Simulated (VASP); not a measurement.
Runs of VASP 6.6.1 on KTaO3. The structure is cubic, space group Pm-3m (No. 221). The conventional cell has a = 3.990 Å, b = 3.990 Å, c = 3.990 Å, α = 90.00°, β = 90.00°, γ = 90.00°. Within 3.7 Å of K (site symmetry m-3m) lie 12 O at 2.82 Å and 8 Ta at 3.46 Å. Within 2.6 Å of Ta (site symmetry m-3m) lie 6 O at 2.00 Å. O (site symmetry 4/mmm) has 2 Ta at 2.00 Å within 2.6 Å. 

| level | k mesh | cutoff (eV) | smearing | gap on the mesh (eV) | pressure (GPa) |
| --- | --- | --- | --- | --- | --- |
| PBEsol | 4 × 4 × 4 | 600 | gaussian 0.01 eV | 2.06 | -0.1 |
| PBEsol | 3 × 3 × 3 | 600 | gaussian 0.01 eV | (a) | 0.1 |
| r2SCAN | 4 × 4 × 4 | 660 | gaussian 0.01 eV | 2.58 | 0.7 |
| PBEsol | 4 × 4 × 4 | 600 | methfessel-paxton 0.5 eV | 2.07 | -0.2 |
| PBEsol | 4 × 4 × 4 | 600 | fermi-dirac 0.5 eV | (b) | (c) |
| PBEsol | 4 × 4 × 4 | 600 | gaussian 0.5 eV | 2.07 | -0.1 |

Alike in all rows: task single point; potentials or basis VASP PAW PBE potentials, release 64 (K_sv, Ta_pv, O); no spin polarisation; cell as given.

Problem. Fill in the values left out.

Solution. (a) 2.30; (b) 2.18; (c) 0.6.

Caveats: some runs use coarse meshes; the PAW data sets were made with another functional, which shifts forces and pressure a little; spin-orbit coupling is left out, which moves the levels of the heavy elements; so wide a smearing shifts energies and pressures (at least some runs); an odd mesh through Γ misses points on the zone boundary, where band edges can lie (at least some runs).

A k mesh can miss the band edges, and the runs leave out spin-orbit coupling on Ta.

Wall times with 5 atoms in the input: PBEsol single point (5 runs), 16 to 34 s each; r2SCAN single point, 2.6 min. They ran on one MPI rank of Intel Xeon 8259CL. Launch command: `mpirun -np 1 vasp_std > vasp.out`. The times give a sense of scale, and aren't a controlled comparison. The hosts were shared with other jobs, which can slow a run.
